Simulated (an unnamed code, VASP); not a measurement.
# WSe2 in VASP and in the unnamed code

INCAR

```
PREC = Accurate ; ENCUT = 520
EDIFF = 1E-6 ; ISMEAR = 0
SIGMA = 0.05 ; LREAL = False
LASPH = True ; NELM = 80
ALGO = Normal ; ISIF = 2
LWAVE = False ; LCHARG = False
GGA = PE ; IVDW = 12
NBANDS = 20
```

The input KPOINTS:

```
regular mesh
0
Gamma
  9 9 4
```

POSCAR

```
WSe2
1.0
    3.8473976289      0.0000000000      0.0000000000
   -1.9236988145      2.4800386643      0.0000000000
    0.0000000000      0.0000000000      6.6784566964
W Se
1 2
Direct
    0.0000000000      0.0000000000      0.0000000000
    0.3333333333      0.6666666667      0.2405528385
    0.3333333333      0.6666666667      0.7594471615
```

Input for the unnamed code:

```yaml
crystal:
  lattice:
    - [3.8473976289, 0.0, 0.0]
    - [-1.9236988145, 2.4800386643, 0.0]
    - [0.0, 0.0, 6.6784566964]
  atoms:
    - { symbol: W, position: [0.0, 0.0, 0.0] }
    - { symbol: Se, position: [0.3333333333, 0.6666666667, 0.2405528385] }
    - { symbol: Se, position: [0.3333333333, 0.6666666667, 0.7594471615] }
basis:
  ecutwfc: 420
kpoints:
  mp_grid: { grid: [9, 9, 4] }
hamiltonian:
  xc: pbe
  pseudopotentials: { kind: paw, paw: { folder: soft_1 } }
  dispersion: d3bj
scf:
  occupations: { method: gaussian, width: 0.05 }
output:
  forces: true
  stress: true
  eigenvalues: true
```

Change from the starting cell: strain +e along x and -e along y +0.1500, strain +e along z and -e/2 along x and y -0.0467.

Alike in both runs: task single point; functional PBE; dispersion D3(BJ); k mesh 9 × 9 × 4; occupations gaussian, width 0.05 eV; no spin polarisation.

```csv
,VASP,unnamed code
version,VASP 6.6.1,unnamed code
potentials or method,"VASP PAW PBE potentials, release 64 (W_sv, Se)","scalar-relativistic, plane waves, PAW"
plane-wave cutoff (eV),520,420
valence electrons in the cell,26,46
```

```tsv
	VASP	unnamed code	unnamed code less VASP
gap on the k mesh at the Fermi level (eV)	0.37	0.37	+0.007
least direct gap on the mesh (eV)	0.88	0.89	+0.005
pressure (GPa)	9.8	9.5	-0.37
traceless stress, the component that is largest in VASP (GPa)	-17.55	-17.49	+0.055
rms of the force components (eV/Å)	1.899	1.876	-0.0230
```

Atom by atom the forces differ by 0.030 eV/Å (rms over components). VASP's potentials hold 26 valence electrons a cell and the unnamed code's 46, so a difference there can come from the potentials and not from the codes.

Neither program's run includes spin-orbit coupling.

Cost of the runs:

|  | VASP | unnamed code |
| --- | --- | --- |
| wall time | not given | 25 s |
| run on | 1 core | 1 thread |
| processor | AMD EPYC 7R13 (Zen 3) | Arm Neoverse N1 |
| launch command | `mpirun -np 1 vasp_std > vasp.out` | `dft run input.yaml --threads 1 --pin off --max-ram 2048MiB --backend cpu --events-out ev --progress --plain --runs-dir out` |

Each time is that of a single run on a shared host, so it is rough. A time includes anything else that the run computed. The unnamed code was a development build.
